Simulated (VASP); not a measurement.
Here is a VASP 6.6.1 calculation.

The input INCAR:

```
PREC     = Accurate       # precision mode
ENCUT    = 1300           # plane-wave cutoff, eV
EDIFF    = 1E-6           # SCF threshold, eV
ISMEAR   = 0              # smearing method
SIGMA    = 0.05           # smearing width, eV
LREAL    = F              # projectors in reciprocal space
LASPH    = T              # aspherical terms in the spheres
NELM     = 120            # most SCF steps
ALGO     = Normal         # electronic algorithm
ISIF     = 2              # what is computed and relaxed
LWAVE    = F              # write WAVECAR
LCHARG   = F              # write CHGCAR
NBANDS   = 26             # bands
GGA_COMPAT= F
```

Contents of KPOINTS:

```
Automatic mesh
0
Gamma
  12 12 4
```

Contents of POSCAR:

```
C
1.0
    2.5477576841      0.0000000000      0.0000000000
   -1.2738788420      2.2064228771      0.0000000000
    0.0000000000      0.0000000000      7.8306598603
C
8
Direct
    0.0000000000      0.0000000000      0.0856321665
    0.0000000000      0.0000000000      0.5856321665
    0.0000000000      0.0000000000      0.4143678335
    0.0000000000      0.0000000000      0.9143678335
    0.3333333333      0.6666666667      0.1612235000
    0.6666666667      0.3333333333      0.6612235000
    0.3333333333      0.6666666667      0.3387765000
    0.6666666667      0.3333333333      0.8387765000
```

Potentials or basis: VASP PAW LDA potentials, release 64 (C_h).

Launch:

```console
$ cat potpaw_LDA.64/C_h/POTCAR > POTCAR
$ mpirun -np 1 vasp_std > vasp.out
```

**Question.** Estimate the pressure.

**Answer.** 17.2 GPa.

**Question.** Estimate the band gap on the k mesh.

**Answer.** 2.62 eV.

**Question.** Predict the largest force.

**Answer.** 7.296 eV/Å.

Stress tensor (GPa, compression positive):
```
-27.69   0.00   0.00
  0.00 -27.69   0.00
  0.00   0.00 106.86
```

Caveat: the cell differs from its parent crystal (atoms displaced along a vibrational mode, the cell strained); the stress differs along the axes, from -28 to 107 GPa; forces of over 1 eV/Å act on the atoms, so gaps and moduli don't describe the material at rest. A k mesh can miss the band edges.

Timing: the LDA single point behind this (8 atoms in its input) took 2 min of wall time on one MPI rank of AMD EPYC 9R45 (Zen 5). The host was shared, so the time is rough.
